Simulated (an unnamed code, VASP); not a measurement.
## One calculation of Be, two programs

Contents of INCAR:

```
SYSTEM = Be
  ALGO = Normal
  EDIFF = 1E-7
  EDIFFG = -0.01
  ENCUT = 600
  GGA = PE
  IBRION = 2
  ISIF = 3
  ISMEAR = -1
  LASPH = .True.
  LCHARG = .False.
  LREAL = .False.
  LWAVE = .False.
  NELM = 60
  NSW = 80
  PREC = Accurate
  SIGMA = 0.1
```

KPOINTS

```
k-points
0
Gamma
  15 15 15
  0 0 0
```

File POSCAR:

```
Be
1.0
    2.0615590750      0.0000000000      0.0000000000
    0.0000000000      2.0615590750      0.0000000000
    0.0000000000      0.0000000000      2.0615590750
Be
1
Direct
    0.0000000000      0.0000000000      0.0000000000
```

Input for the unnamed code:

```yaml
crystal:
  lattice:
    - [2.061559075, 0.0, 0.0]
    - [0.0, 2.061559075, 0.0]
    - [0.0, 0.0, 2.061559075]
  atoms:
    - { symbol: Be, position: [0.0, 0.0, 0.0] }
hamiltonian:
  xc: pbe
  pseudopotentials:
    kind: paw
    paw:
      Be: "pseudopotentials/Be.paw"
basis:
  ecutwfc: 420
  fft_grid_basis: typed
kpoints:
  mp_grid: { grid: [15, 15, 15], shift: [0, 0, 0] }
magnetization:
  spin_polarized: false
scf:
  occupations: { method: fermi_dirac, width: 0.1 }
relax:
  max_steps: 60
  f_tol: 0.01
  cell: {}
```

Alike in both runs: task relaxation of cell and atoms; functional PBE; k mesh 15 × 15 × 15; occupations fermi-dirac, width 0.1 eV; no spin polarisation.

```csv
,VASP,unnamed code
version,VASP 6.6.1,unnamed code
potentials or method,"VASP PAW PBE potentials, release 64 (Be), cutoff 600 eV","plane waves (420 eV) with PAW, scalar-relativistic"
valence electrons in the cell,2,2
```

|  | VASP | unnamed code | unnamed code less VASP |
| --- | --- | --- | --- |
| relaxed volume (Å³/atom) | 10.27 | 10.26 | -0.012 |
| relaxed cell length with the largest relative difference (Å) | 2.174 | 2.173 | -0.0009 |

Noted on VASP's run: the volume moved by over 15 %.

Run times:

|  | unnamed code | VASP |
| --- | --- | --- |
| wall time | 6.2 s | not given |
| run on | 1 thread | 1 core |
| processor | Intel Xeon Platinum 8259CL (Skylake/Cascade Lake) | Intel Xeon 6975P-C (Granite Rapids) |
| launch command | `dft run input.yaml --threads 1 --pin off --max-ram 3584MiB --backend cpu --events-out ev --progress --plain --runs-dir out` | `mpirun -np 1 vasp_std > vasp.out` |

Each time is that of a single run on a shared host, so it is rough. The unnamed code's time covers its whole relaxation, of 8 steps. The unnamed code was a development build.
